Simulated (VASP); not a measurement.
# PtS2 in VASP: single point with PBE+D4

Aim: the single point of PtS2 with PBE+D4.

Everything below comes from runs of VASP 6.6.1. Logs are shortened: lines on timing, memory, paths and dates and some standing lists are left out, and cuts for length are marked.

## (1) The cell of the first run

The cell holds a sheet with vacuum, 3 atoms: a = 3.539 Å, b = 3.539 Å, c = 28.720 Å, α = 90.00°, β = 90.00°, γ = 120.00°.

## (2) Single point, PBE+D4

The input, INCAR:

```
SYSTEM = PtS2
PREC     = Accurate       ! precision mode
ENCUT    = 400            ! plane-wave cutoff, eV
EDIFF    = 1E-6           ! SCF threshold, eV
ISMEAR   = 0              ! smearing method
SIGMA    = 0.03           ! smearing width, eV
LREAL    = .False.        ! projectors in reciprocal space
LASPH    = .True.         ! aspherical terms in the spheres
NELM     = 120            ! most SCF steps
ALGO     = Normal         ! electronic algorithm
ISIF     = 2              ! what is computed and relaxed
LWAVE    = .False.        ! write WAVECAR
LCHARG   = .False.        ! write CHGCAR
LDIPOL   = .True.       
IDIPOL   = 3            
DIPOL    = 0.5 0.5 0.287
GGA      = PE             ! functional
IVDW     = 13             ! dispersion correction
NBANDS   = 18             ! bands
GGA_COMPAT= .False.      
NELMDL   = -8
```

The input, KPOINTS:

```
regular mesh
0
Gamma
  12 12 1
  0 0 0
```

The input, POSCAR:

```
PtS2
1.0
    3.5391602999      0.0000000000      0.0000000000
   -1.7695801499      3.0650027278      0.0000000000
    0.0000000000      0.0000000000     28.7200000024
S Pt
2 1
Direct
    0.3333333333      0.6666666667      0.2433358498
    0.6666666667      0.3333333333      0.3297839273
    0.0000000000      0.0000000000      0.2865598886
```

Potentials or basis: VASP PAW PBE potentials, release 64 (S, Pt).

Started as:

```
$ cat potpaw_PBE.64/S/POTCAR potpaw_PBE.64/Pt/POTCAR > POTCAR
$ mpirun -np 1 vasp_std > vasp.out
```

OUTCAR:

```text
SYSTEM = PtS2
   PREC = Accurate
   ENCUT = 400
   EDIFF = 1E-6
   ISMEAR = 0
   LREAL = .False.
   LASPH = .True.
   NELM = 120
   ISIF = 2
   GGA = PE
   IVDW = 13
   NELMDL = -8

 ion  position               nearest neighbor table
   1  0.333  0.667  0.243-   3 2.39   3 2.39   3 2.39
   2  0.667  0.333  0.330-   3 2.39   3 2.39   3 2.39
   3  0.000  0.000  0.287-   2 2.39   2 2.39   2 2.39   1 2.39   1 2.39   1 2.39

  LATTYP: Found a hexagonal cell.
 ALAT       =     3.5391602999
 C/A-ratio  =     8.1149192375

  Lattice vectors:

 A1 = (   3.5391602999,   0.0000000000,   0.0000000000)
 A2 = (  -1.7695801499,   3.0650027278,   0.0000000000)
 A3 = (   0.0000000000,   0.0000000000,  28.7200000024)

Analysis of symmetry for initial positions (statically):
=====================================================================
 Subroutine PRICEL returns:
 Original cell was already a primitive cell.

 Routine SETGRP: Setting up the symmetry group for a
 hexagonal supercell.

 Subroutine GETGRP returns: Found 12 space group operations
 (whereof  6 operations were pure point group operations)
 out of a pool of 24 trial point group operations.

The static configuration has the point symmetry C_3v.
 The point group associated with its full space group is D_3d.

Analysis of symmetry for dynamics (positions and initial velocities):
=====================================================================
 Subroutine PRICEL returns:
 Original cell was already a primitive cell.

 Routine SETGRP: Setting up the symmetry group for a
 hexagonal supercell.

 Subroutine GETGRP returns: Found 12 space group operations
 (whereof  6 operations were pure point group operations)
 out of a pool of 24 trial point group operations.

The dynamic configuration has the point symmetry C_3v.
 The point group associated with its full space group is D_3d.

 Subroutine INISYM returns: Found 12 space group operations
 (whereof  6 operations are pure point group operations),
 and found     1 'primitive' translations

----------------------------------------------------------------------------------------

                                     Primitive cell

  volume of cell :     311.5412

  direct lattice vectors                    reciprocal lattice vectors
     3.539160300  0.000000000  0.000000000     0.282552898  0.163131992  0.000000000
    -1.769580150  3.065002728  0.000000000     0.000000000  0.326263984  0.000000000
     0.000000000  0.000000000 28.720000002     0.000000000  0.000000000  0.034818942

  length of vectors
     3.539160300  3.539160300 28.720000002     0.326263984  0.326263984  0.034818942

  position of ions in fractional coordinates (direct lattice)
     0.333333333  0.666666667  0.243335850
     0.666666667  0.333333333  0.329783927
     0.000000000  0.000000000  0.286559889

  ion indices of the primitive-cell ions
   primitive index   ion index
                 1           1
                 2           2
                 3           3

----------------------------------------------------------------------------------------

 KPOINTS: regular mesh

Automatic generation of k-mesh.
 Grid dimensions read from file:
 generate k-points for:   12   12    1

 Generating k-lattice:

  Cartesian coordinates                     Fractional coordinates (reciprocal lattice)
     0.023546075  0.013594333  0.000000000     0.083333333  0.000000000  0.000000000
     0.000000000  0.027188665  0.000000000     0.000000000  0.083333333  0.000000000
     0.000000000  0.000000000  0.034818942     0.000000000  0.000000000  1.000000000

  Length of vectors
     0.027188665  0.027188665  0.034818942

  Shift w.r.t. Gamma in fractional coordinates (k-lattice)
     0.000000000  0.000000000  0.000000000

 Subroutine IBZKPT returns following result:
 ===========================================

 Found     19 irreducible k-points:

 Following reciprocal coordinates:
            Coordinates               Weight
  0.000000  0.000000  0.000000      1.000000
  0.083333  0.000000  0.000000      6.000000
  0.166667 -0.000000  0.000000      6.000000
  0.250000 -0.000000  0.000000      6.000000
  0.333333  0.000000  0.000000      6.000000
  0.416667 -0.000000  0.000000      6.000000
[... 11 lines left out ...]
  0.333333  0.250000  0.000000     12.000000
  0.333333  0.333333  0.000000      2.000000
   k-points           NKPTS =     19   k-points in BZ     NKDIM =     19   number of bands    NBANDS=     18
   number of dos      NEDOS =    301   number of ions     NIONS =      3
   total plane-waves  NPLWV = 110592
   dimension x,y,z NGX =    24 NGY =   24 NGZ =  192
   dimension x,y,z NGXF=    48 NGYF=   48 NGZF=  384
   ions per type =               2   1
   NGX,Y,Z   is equivalent  to a cutoff of  11.27, 11.27, 11.11 a.u.
   NGXF,Y,Z  is equivalent  to a cutoff of  22.55, 22.55, 22.23 a.u.
 SYSTEM =  PtS2
   PREC   = accura    normal or accurate (medium, high low for compatibility)
   ISTART =      0    job   : 0-new  1-cont  2-samecut
   ICHARG =      2    charge: 1-file 2-atom 10-const
   ISPIN  =      1    spin polarized calculation?
   LNONCOLLINEAR =      F non collinear calculations
   LSORBIT =      F    spin-orbit coupling
   LASPH  =      T    aspherical Exc in radial PAW
   ENCUT  =  400.0 eV  29.40 Ry    5.42 a.u.   5.77  5.77 46.84*2*pi/ulx,y,z
   NELM   =    120;   NELMIN=  2; NELMDL= -8     # of ELM steps
   EDIFF  = 0.1E-05   stopping-criterion for ELM
   LREAL  =      F    real-space projection
   EDIFFG = 0.1E-04   stopping-criterion for IOM
   NSW    =      0    number of steps for IOM
   IBRION =     -1    ionic relax: 0-MD 1-quasi-New 2-CG
   NFREE  =      0    steps in history (QN), initial steepest desc. (CG)
   ISIF   =      2    stress and relaxation
   ISYM   =      2    0-nonsym 1-usesym 2-fastsym
   POTIM  = 0.5000    time-step for ionic-motion
   TEBEG  =    0.0;   TEEND  =   0.0 temperature during run
   PSTRESS=    0.0 pullay stress
   NELECT =      22.0000    total number of electrons
   NUPDOWN=      -1.0000    fix difference up-down
   EMIN   =  10.00;   EMAX   =-10.00  energy-range for DOS
   EFERMI =   0.00;   METHOD = LEGACY
   ISMEAR =     0;   SIGMA  =   0.03  broadening in eV -4-tet -1-fermi 0-gaus
   EFERMI_NEDOS =   21; number of points for ismear=-14 and -15
   IALGO  =     38    algorithm
   IMIX   =      4    mixing-type and parameters
     AMIX     =   0.40;   BMIX     =  1.00
     AMIX_MAG =   1.60;   BMIX_MAG =  1.00
  volume/ion in A,a.u.               =     103.85       700.79
  Fermi-wavevector in a.u.,A,eV,Ry     =   0.676670  1.278722  6.229875  0.457883
  Thomas-Fermi vector in A             =   1.754052
   LORBIT       =      0    0 simple, 1 ext, 2 COOP (PROOUT), +10 PAW based schemes
   GGA     = PE    functional components
   LHFCALC =     F    Hartree Fock is set to
   AEXX    =    0.0000 exact exchange contribution
   IVDW    =    13    specifies the selected vdW correction
   LEPSILON=     F    determine dielectric tensor
   LRPA    =     F    only Hartree local field effects (RPA)
 non-spin polarized calculation
 Gauss-broadening in eV      SIGMA  =   0.03
  energy-cutoff  :      400.00
  volume of cell :      311.54
 maximum number of plane-waves:      5708
 NGX is ok and might be reduce to    24

 dipolmoment           0.000000      0.000000     -0.000000 electrons x Angstroem

 number of electron      21.9999994 magnetization

 dipolmoment           0.000000      0.000000      0.000000 electrons x Angstroem

 Free energy of the ion-electron system (eV)
  ---------------------------------------------------
  ext. energy  EPLUGINS =         0.00000000
  ---------------------------------------------------
  free energy    TOTEN  =       -15.45140046 eV

  energy without entropy =      -15.45140046  energy(sigma->0) =      -15.45140046

 E-fermi :  -3.9921     XC(G=0):  -2.3316

 val. band max:       -4.1952440782   @ k =   0.0833   0.0833   0.0000
 cond. band min:      -2.3658578327   @ k =   0.2500  -0.0000   0.0000
 fundamental gap:      1.8293862455
 Fermi energy:        -3.9921331654

 k-point     1 :       0.0000    0.0000    0.0000
  band No.  band energies     occupation
      1     -18.2311      2.00000
      2     -16.0232      2.00000
      3      -9.7323      2.00000
      4      -9.7323      2.00000
      5      -9.4611      2.00000
      6      -7.0660      2.00000
[... 10 lines left out ...]
     17       2.1376      0.00000
     18       2.5414      0.00000

 k-point     2 :       0.0833    0.0000    0.0000
  band No.  band energies     occupation
      1     -18.1433      2.00000
      2     -16.0416      2.00000
      3      -9.7275      2.00000
      4      -9.6778      2.00000
      5      -9.3798      2.00000
      6      -7.1998      2.00000
[... 10 lines left out ...]
     17       2.3902      0.00000
     18       2.6846      0.00000

 k-point     3 :       0.1667   -0.0000    0.0000
  band No.  band energies     occupation
      1     -17.8908      2.00000
      2     -16.0925      2.00000
      3      -9.6941      2.00000
      4      -9.5326      2.00000
      5      -9.1487      2.00000
      6      -7.6438      2.00000
[... 10 lines left out ...]
     17       2.8246      0.00000
     18       2.9185      0.00000

 k-point     4 :       0.2500   -0.0000    0.0000
  band No.  band energies     occupation
      1     -17.5097      2.00000
      2     -16.1615      2.00000
      3      -9.6280      2.00000
      4      -9.3557      2.00000
      5      -8.8715      2.00000
      6      -8.2535      2.00000
[... 270 lines left out ...]
      4      -9.3121      2.00000
      5      -8.7491      2.00000
      6      -7.9485      2.00000
[... 10 lines left out ...]
     17       5.1501      0.00000
     18       5.2025      0.00000

 k-point    18 :       0.3333    0.2500    0.0000
  band No.  band energies     occupation
      1     -16.3798      2.00000
      2     -16.2898      2.00000
      3      -9.8950      2.00000
      4      -9.3440      2.00000
      5      -8.8646      2.00000
      6      -7.7506      2.00000
[... 10 lines left out ...]
     17       5.2331      0.00000
     18       5.6681      0.00000

 k-point    19 :       0.3333    0.3333    0.0000
  band No.  band energies     occupation
      1     -16.2999      2.00000
      2     -16.2999      2.00000
      3      -9.5543      2.00000
      4      -9.3612      2.00000
      5      -9.3612      2.00000
      6      -7.6495      2.00000
[... 10 lines left out ...]
     17       5.2774      0.00000
     18       5.3874      0.00000

------------------------ aborting loop because EDIFF is reached ----------------------------------------

 vacuum level on the upper side and lower side of the slab       (xc-potential included)        -0.008        -0.008

  DFT-D4 for vdW energy calculation

  Edisp (eV):   -0.92663

  FORCE on cell =-STRESS in cart. coord.  units (eV):
  Direction    XX          YY          ZZ          XY          YZ          ZX
  --------------------------------------------------------------------------------------
  -------------------------------------------------------------------------------------
  Total      -0.18035    -0.18035    -0.12503    -0.00000     0.00000     0.00000
  in kB      -0.92747    -0.92747    -0.64301    -0.00000     0.00000     0.00000
  external pressure =       -0.83 kB  Pullay stress =        0.00 kB

 VOLUME and BASIS-vectors are now :
 -----------------------------------------------------------------------------
  energy-cutoff  :      400.00
  volume of cell :      311.54
      direct lattice vectors                 reciprocal lattice vectors
     3.539160300  0.000000000  0.000000000     0.282552898  0.163131992  0.000000000
    -1.769580150  3.065002728  0.000000000     0.000000000  0.326263984  0.000000000
     0.000000000  0.000000000 28.720000002     0.000000000  0.000000000  0.034818942

 POSITION                                       TOTAL-FORCE (eV/Angst)
 -----------------------------------------------------------------------------------
     -0.00000      2.04334      6.98861        -0.000000      0.000000      0.047334
      1.76958      1.02167      9.47139         0.000000     -0.000000     -0.047334
      0.00000      0.00000      8.23000        -0.000000      0.000000      0.000000
 -----------------------------------------------------------------------------------
    total drift:                               -0.000000     -0.000000      0.000026

  FREE ENERGIE OF THE ION-ELECTRON SYSTEM (eV)
  ---------------------------------------------------
  free  energy   TOTEN  =       -16.3780312339 eV

  energy  without entropy=      -16.3780312339  energy(sigma->0) =      -16.37803123

 vacuum level on the upper side and lower side of the slab         2.141         2.141
```

Run time: 78 s. Hardware: 1 thread of Intel Xeon 8481C, shared host; peak memory 0.35 GiB.

What came out:

| Quantity | Value |
| --- | --- |
| Free energy | -16.3780 eV |
| Largest force | 0.047 eV/Å |
| Band gap on the k mesh | 1.83 eV (least direct gap 1.98 eV) |
| Dispersion energy per atom | -0.309 eV |

Forces on the atoms (eV/Å):
```
S    0.000  0.000  0.047
S    0.000  0.000 -0.047
Pt   0.000  0.000  0.000
```

Levels at points of the mesh, in eV from the valence-band top:
| k point | band 7 | band 8 | band 9 | band 10 | band 11 | band 12 | band 13 | band 14 | band 15 | band 16 |
| --- | --- | --- | --- | --- | --- | --- | --- | --- | --- | --- |
| (0.00, 0.00, 0.00) | -2.87 | -0.82 | -0.70 | -0.22 | -0.22 | 3.26 | 3.26 | 5.44 | 5.80 | 6.24 |
| (0.50, 0.00, 0.00) | -2.14 | -2.11 | -1.95 | -1.67 | -1.43 | 2.91 | 3.04 | 5.56 | 6.79 | 8.45 |

Caveat: spin-orbit coupling is left out, which moves the levels of the heavy elements.
